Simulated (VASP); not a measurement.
# La2SnO (P4/nmm) in VASP: single point with PBE

Aim: the single point of La2SnO with PBE.

Everything below comes from runs of VASP 6.6.1. Logs are shortened: lines on timing, memory, paths and dates and some standing lists are left out, and cuts for length are marked.

## (1) The cell of the first run

The structure is tetragonal, space group P4/nmm (No. 129). Conventional cell: a = 4.020 Å, b = 4.020 Å, c = 14.797 Å, α = 90.00°, β = 90.00°, γ = 90.00°. Within 2.9 Å of La (site symmetry 4mm) lie 5 O at 2.19 to 2.87 Å. La (site symmetry -4m2) has 4 La at 2.84 Å and 4 Sn at 3.39 Å within 3.7 Å. Within 4.4 Å of Sn (site symmetry 4mm) lie 5 La at 3.38 to 3.39 Å and 4 Sn at 4.02 Å. O (site symmetry 4mm) has 5 La at 2.19 to 2.87 Å within 2.9 Å.

The cell was generated, and may not be a known phase.

## (2) Single point, PBE

INCAR

```
SYSTEM = La2SnO
PREC = Accurate
ENCUT = 600
EDIFF = 1E-6
ISMEAR = 0
SIGMA = 0.1
LREAL = .False.
LASPH = .True.
NELM = 200
ALGO = Normal
ISIF = 2
LWAVE = .False.
LCHARG = .False.
GGA = PE
NBANDS = 52
GGA_COMPAT = .False.
LMAXMIX = 6
```

KPOINTS

```
Automatic mesh
0
Gamma
  4 4 2
  0 0 0
```

POSCAR

```
La2SnO
1.0
    4.0198421257      0.0000000000      0.0000000000
    0.0000000000      4.0198421257      0.0000000000
    0.0000000000      0.0000000000     14.7973798023
La Sn O
4 2 2
Direct
    0.0000000000      0.5000000000      0.9126625659
    0.5000000000      0.0000000000      0.0873374341
    0.0000000000      0.0000000000      0.5000000000
    0.5000000000      0.5000000000      0.5000000000
    0.5000000000      0.0000000000      0.3154261555
    0.0000000000      0.5000000000      0.6845738445
    0.0000000000      0.5000000000      0.0608363927
    0.5000000000      0.0000000000      0.9391636073
```

Potentials or basis: VASP PAW PBE potentials, release 64 (La, Sn_d, O).

Command:

```console
cat potpaw_PBE.64/La/POTCAR potpaw_PBE.64/Sn_d/POTCAR potpaw_PBE.64/O/POTCAR > POTCAR
mpirun -np 1 vasp_std > vasp.out
```

OUTCAR:

```text
SYSTEM = La2SnO
   PREC = Accurate
   ENCUT = 600
   EDIFF = 1E-6
   ISMEAR = 0
   LREAL = .False.
   LASPH = .True.
   NELM = 200
   ISIF = 2
   GGA = PE

 ion  position               nearest neighbor table
   1  0.000  0.500  0.913-   7 2.19   6 3.38
   2  0.500  0.000  0.087-   8 2.19   5 3.38
   3  0.000  0.000  0.500-   4 2.84   4 2.84   4 2.84   4 2.84   6 3.39   6 3.39   5 3.39   5 3.39

   4  0.500  0.500  0.500-   3 2.84   3 2.84   3 2.84   3 2.84   5 3.39   6 3.39   6 3.39   5 3.39

   5  0.500  0.000  0.315-   2 3.38   3 3.39   4 3.39   4 3.39   3 3.39
   6  0.000  0.500  0.685-   1 3.38   3 3.39   4 3.39   3 3.39   4 3.39
   7  0.000  0.500  0.061-   1 2.19
   8  0.500  0.000  0.939-   2 2.19

  LATTYP: Found a simple tetragonal cell.
 ALAT       =     4.0198421257
 C/A-ratio  =     3.6810848137

  Lattice vectors:

 A1 = (   4.0198421257,   0.0000000000,   0.0000000000)
 A2 = (   0.0000000000,   4.0198421257,   0.0000000000)
 A3 = (   0.0000000000,   0.0000000000,  14.7973798023)

Analysis of symmetry for initial positions (statically):
=====================================================================
 Subroutine PRICEL returns:
 Original cell was already a primitive cell.

 Routine SETGRP: Setting up the symmetry group for a
 simple tetragonal supercell.

 Subroutine GETGRP returns: Found 16 space group operations
 (whereof  8 operations were pure point group operations)
 out of a pool of 16 trial point group operations.

The static configuration has the point symmetry D_2d.
 The point group associated with its full space group is D_4h.

Analysis of symmetry for dynamics (positions and initial velocities):
=====================================================================
 Subroutine PRICEL returns:
 Original cell was already a primitive cell.

 Routine SETGRP: Setting up the symmetry group for a
 simple tetragonal supercell.

 Subroutine GETGRP returns: Found 16 space group operations
 (whereof  8 operations were pure point group operations)
 out of a pool of 16 trial point group operations.

The dynamic configuration has the point symmetry D_2d.
 The point group associated with its full space group is D_4h.

 Subroutine INISYM returns: Found 16 space group operations
 (whereof  8 operations are pure point group operations),
 and found     1 'primitive' translations

----------------------------------------------------------------------------------------

                                     Primitive cell

  volume of cell :     239.1128

  direct lattice vectors                    reciprocal lattice vectors
     4.019842126  0.000000000  0.000000000     0.248765988  0.000000000  0.000000000
     0.000000000  4.019842126  0.000000000     0.000000000  0.248765988  0.000000000
     0.000000000  0.000000000 14.797379802     0.000000000  0.000000000  0.067579532

  length of vectors
     4.019842126  4.019842126 14.797379802     0.248765988  0.248765988  0.067579532

  position of ions in fractional coordinates (direct lattice)
     0.000000000  0.500000000  0.912662566
     0.500000000  0.000000000  0.087337434
     0.000000000  0.000000000  0.500000000
     0.500000000  0.500000000  0.500000000
     0.500000000  0.000000000  0.315426155
     0.000000000  0.500000000  0.684573845
     0.000000000  0.500000000  0.060836393
     0.500000000  0.000000000  0.939163607

  ion indices of the primitive-cell ions
   primitive index   ion index
                 1           1
                 2           2
                 3           3
                 4           4
                 5           5
                 6           6
                 7           7
                 8           8

----------------------------------------------------------------------------------------

 KPOINTS: Automatic mesh

Automatic generation of k-mesh.
 Grid dimensions read from file:
 generate k-points for:    4    4    2

 Generating k-lattice:

  Cartesian coordinates                     Fractional coordinates (reciprocal lattice)
     0.062191497  0.000000000  0.000000000     0.250000000  0.000000000  0.000000000
     0.000000000  0.062191497  0.000000000     0.000000000  0.250000000  0.000000000
     0.000000000  0.000000000  0.033789766     0.000000000  0.000000000  0.500000000

  Length of vectors
     0.062191497  0.062191497  0.033789766

  Shift w.r.t. Gamma in fractional coordinates (k-lattice)
     0.000000000  0.000000000  0.000000000

 Subroutine IBZKPT returns following result:
 ===========================================

 Found     12 irreducible k-points:

 Following reciprocal coordinates:
            Coordinates               Weight
  0.000000  0.000000  0.000000      1.000000
  0.250000  0.000000  0.000000      4.000000
  0.500000  0.000000  0.000000      2.000000
  0.250000  0.250000  0.000000      4.000000
  0.500000  0.250000  0.000000      4.000000
  0.500000  0.500000  0.000000      1.000000
  0.000000  0.000000  0.500000      1.000000
  0.250000  0.000000  0.500000      4.000000
  0.500000  0.000000  0.500000      2.000000
  0.250000  0.250000  0.500000      4.000000
  0.500000  0.250000  0.500000      4.000000
  0.500000  0.500000  0.500000      1.000000
   k-points           NKPTS =     12   k-points in BZ     NKDIM =     12   number of bands    NBANDS=     52
   number of dos      NEDOS =    301   number of ions     NIONS =      8
   total plane-waves  NPLWV = 122880
   dimension x,y,z NGX =    32 NGY =   32 NGZ =  120
   dimension x,y,z NGXF=    64 NGYF=   64 NGZF=  240
   ions per type =               4   2   2
   NGX,Y,Z   is equivalent  to a cutoff of  13.23, 13.23, 13.48 a.u.
   NGXF,Y,Z  is equivalent  to a cutoff of  26.47, 26.47, 26.96 a.u.
 SYSTEM =  La2SnO
   PREC   = accura    normal or accurate (medium, high low for compatibility)
   ISTART =      0    job   : 0-new  1-cont  2-samecut
   ICHARG =      2    charge: 1-file 2-atom 10-const
   ISPIN  =      1    spin polarized calculation?
   LNONCOLLINEAR =      F non collinear calculations
   LSORBIT =      F    spin-orbit coupling
   LASPH  =      T    aspherical Exc in radial PAW
   ENCUT  =  600.0 eV  44.10 Ry    6.64 a.u.   8.03  8.03 29.55*2*pi/ulx,y,z
   NELM   =    200;   NELMIN=  2; NELMDL= -5     # of ELM steps
   EDIFF  = 0.1E-05   stopping-criterion for ELM
   LREAL  =      F    real-space projection
   EDIFFG = 0.1E-04   stopping-criterion for IOM
   NSW    =      0    number of steps for IOM
   IBRION =     -1    ionic relax: 0-MD 1-quasi-New 2-CG
   NFREE  =      0    steps in history (QN), initial steepest desc. (CG)
   ISIF   =      2    stress and relaxation
   ISYM   =      2    0-nonsym 1-usesym 2-fastsym
   POTIM  = 0.5000    time-step for ionic-motion
   TEBEG  =    0.0;   TEEND  =   0.0 temperature during run
   PSTRESS=    0.0 pullay stress
   NELECT =      84.0000    total number of electrons
   NUPDOWN=      -1.0000    fix difference up-down
   EMIN   =  10.00;   EMAX   =-10.00  energy-range for DOS
   EFERMI =   0.00;   METHOD = LEGACY
   ISMEAR =     0;   SIGMA  =   0.10  broadening in eV -4-tet -1-fermi 0-gaus
   EFERMI_NEDOS =   21; number of points for ismear=-14 and -15
   IALGO  =     38    algorithm
   IMIX   =      4    mixing-type and parameters
     AMIX     =   0.40;   BMIX     =  1.00
     AMIX_MAG =   1.60;   BMIX_MAG =  1.00
  volume/ion in A,a.u.               =      29.89       201.70
  Fermi-wavevector in a.u.,A,eV,Ry     =   1.155137  2.182893 18.154831  1.334342
  Thomas-Fermi vector in A             =   2.291768
   LORBIT       =      0    0 simple, 1 ext, 2 COOP (PROOUT), +10 PAW based schemes
   GGA     = PE    functional components
   LHFCALC =     F    Hartree Fock is set to
   AEXX    =    0.0000 exact exchange contribution
   IVDW    =     0    specifies the selected vdW correction
   LEPSILON=     F    determine dielectric tensor
   LRPA    =     F    only Hartree local field effects (RPA)
 non-spin polarized calculation
 Gauss-broadening in eV      SIGMA  =   0.10
  energy-cutoff  :      600.00
  volume of cell :      239.11
 maximum number of plane-waves:      8040
   NGX = 17   NGY = 17   NGZ = 59

 number of electron      84.0000014 magnetization

 Free energy of the ion-electron system (eV)
  ---------------------------------------------------
  ext. energy  EPLUGINS =         0.00000000
  ---------------------------------------------------
  free energy    TOTEN  =       -45.17870600 eV

  energy without entropy =      -45.13506897  energy(sigma->0) =      -45.15688748

 E-fermi :   6.6057     XC(G=0):  -9.1291

 val. band max:        6.5953895239   @ k =   0.2500   0.0000   0.0000
 cond. band min:       6.6073982623   @ k =   0.2500   0.2500   0.0000
 fundamental gap:      0.0120087385
 Fermi energy:         6.6057451546

 k-point     1 :       0.0000    0.0000    0.0000
  band No.  band energies     occupation
      1     -27.0112      2.00000
      2     -26.8779      2.00000
      3     -26.7248      2.00000
      4     -24.7159      2.00000
      5     -14.4207      2.00000
      6     -14.4184      2.00000
[... 44 lines left out ...]
     51       7.9738      0.00000
     52       7.9828      0.00000

 k-point     2 :       0.2500    0.0000    0.0000
  band No.  band energies     occupation
      1     -26.9762      2.00000
      2     -26.8814      2.00000
      3     -26.4666      2.00000
      4     -25.0530      2.00000
      5     -14.4114      2.00000
      6     -14.4098      2.00000
[... 44 lines left out ...]
     51       7.9973      0.00000
     52       8.0381      0.00000
[... 493 lines left out ...]
     51       7.9947      0.00000
     52       8.0113      0.00000

 k-point    12 :       0.5000    0.5000    0.5000
  band No.  band energies     occupation
      1     -26.8841      2.00000
      2     -26.8841      2.00000
      3     -25.7164      2.00000
      4     -25.7164      2.00000
      5     -14.4045      2.00000
      6     -14.4045      2.00000
[... 44 lines left out ...]
     51       7.8908      0.00000
     52       7.9788      0.00000

------------------------ aborting loop because EDIFF is reached ----------------------------------------

  FORCE on cell =-STRESS in cart. coord.  units (eV):
  Direction    XX          YY          ZZ          XY          YZ          ZX
  --------------------------------------------------------------------------------------
  -------------------------------------------------------------------------------------
  Total       -0.1491130     -0.1491130     -0.3708344      0.0000000      0.0000000      0.0000000
  in kB       -0.9991330     -0.9991330     -2.4847793      0.0000000      0.0000000      0.0000000
  external PRESSURE =      -1.4943484 kB  Pullay stress =       0.0000000 kB

 VOLUME and BASIS-vectors are now :
 -----------------------------------------------------------------------------
  energy-cutoff  :      600.00
  volume of cell :      239.11
      direct lattice vectors                 reciprocal lattice vectors
     4.019842126  0.000000000  0.000000000     0.248765988  0.000000000  0.000000000
     0.000000000  4.019842126  0.000000000     0.000000000  0.248765988  0.000000000
     0.000000000  0.000000000 14.797379802     0.000000000  0.000000000  0.067579532

 POSITION                                       TOTAL-FORCE (eV/Angst)
 -----------------------------------------------------------------------------------
      0.00000      2.00992     13.50501         0.000000      0.000000     -0.032250
      2.00992      0.00000      1.29237         0.000000     -0.000000      0.032250
      0.00000      0.00000      7.39869         0.000000     -0.000000      0.000000
      2.00992      2.00992      7.39869        -0.000000      0.000000      0.000000
      2.00992      0.00000      4.66748         0.000000     -0.000000      0.001748
      0.00000      2.00992     10.12990         0.000000      0.000000     -0.001748
      0.00000      2.00992      0.90022         0.000000     -0.000000     -0.002899
      2.00992      0.00000     13.89716         0.000000     -0.000000      0.002899
 -----------------------------------------------------------------------------------
    total drift:                                0.000000      0.000000      0.000000

  FREE ENERGIE OF THE ION-ELECTRON SYSTEM (eV)
  ---------------------------------------------------
  free  energy   TOTEN  =       -45.1787059963 eV

  energy  without entropy=      -45.1350689653  energy(sigma->0) =      -45.15688748
```

It took 5 min on 1 thread of Intel Xeon 8481C, shared host; peak memory 0.45 GiB.

Results:

* Free energy: -45.1787 eV
* Pressure: -0.1 GPa
* Largest force: 0.032 eV/Å
* Band gap on the k mesh: zero (bands 42 and 43 overlap by 0.57 eV)

Forces on the atoms (eV/Å):
```
La   0.000  0.000 -0.032
La   0.000  0.000  0.032
La   0.000  0.000  0.000
La   0.000  0.000  0.000
Sn   0.000  0.000  0.002
Sn   0.000  0.000 -0.002
O    0.000  0.000 -0.003
O    0.000  0.000  0.003
```

Stress tensor (GPa, compression positive):
```
-0.10  0.00  0.00
 0.00 -0.10  0.00
 0.00  0.00 -0.25
```

Caveat: the k points lie up to 0.39 Å⁻¹ apart, too coarse for converged energies and pressures of a metal; spin-orbit coupling is left out, which moves the levels of the heavy elements.
